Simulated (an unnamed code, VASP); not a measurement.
**Two plane-wave programs on Ge**

```xyz
4
Lattice="3.9900 0.0000 0.0000 -1.9950 3.4554 0.0000 0.0000 0.0000 6.5800" Properties=species:S:1:pos:R:3 pbc="T T T"
Ge    0.0000    2.3036    0.4113
Ge    1.9950    1.1518    3.7012
Ge    1.9950    1.1518    6.1688
Ge    0.0000    2.3036    2.8788
```

Alike in both runs: task relaxation of cell and atoms; functional LDA; k mesh 10 × 10 × 6; occupations gaussian, width 0.01 eV; no spin polarisation.

|  | VASP | unnamed code |
| --- | --- | --- |
| version | VASP 6.6.1 | unnamed code |
| potentials or method | VASP PAW LDA potentials, release 64 (Ge_d) | scalar-relativistic, plane waves, PAW |
| plane-wave cutoff (eV) | 600 | 420 |
| valence electrons in the cell | 56 | 56 |

VASP gave:

```
gap on the k mesh at the Fermi level, each at its own relaxed structure (eV)  : none
relaxed volume (Å³/atom)                                                      : 22.21
relaxed length of the cell vector where the two differ most in proportion (Å) : 3.962
```

Q: What did the unnamed code give for the same quantities?

A: gap on the k mesh at the Fermi level, each at its own relaxed structure (eV): none; relaxed volume (Å³/atom): 22.16; relaxed length of the cell vector where the two differ most in proportion (Å): 3.959.

LDA's correlation is that of Perdew and Zunger in VASP and of Perdew and Wang (1992) in the unnamed code. A gap of «none» marks a metal or a gap that the smearing closes.

How long it took:

- unnamed code: 8.5 s of wall time on 4 threads of an Intel Xeon 6975P-C (Granite Rapids), started by `dft run input.yaml --threads 4 --pin off --max-ram 8192MiB --backend cpu --events-out ev --progress --plain --runs-dir out`.

Each time is that of a single run on a host shared with other jobs, which can slow it. The unnamed code's time covers its whole relaxation, of 5 steps. The unnamed code was a development build. These times show the scale of the cost.
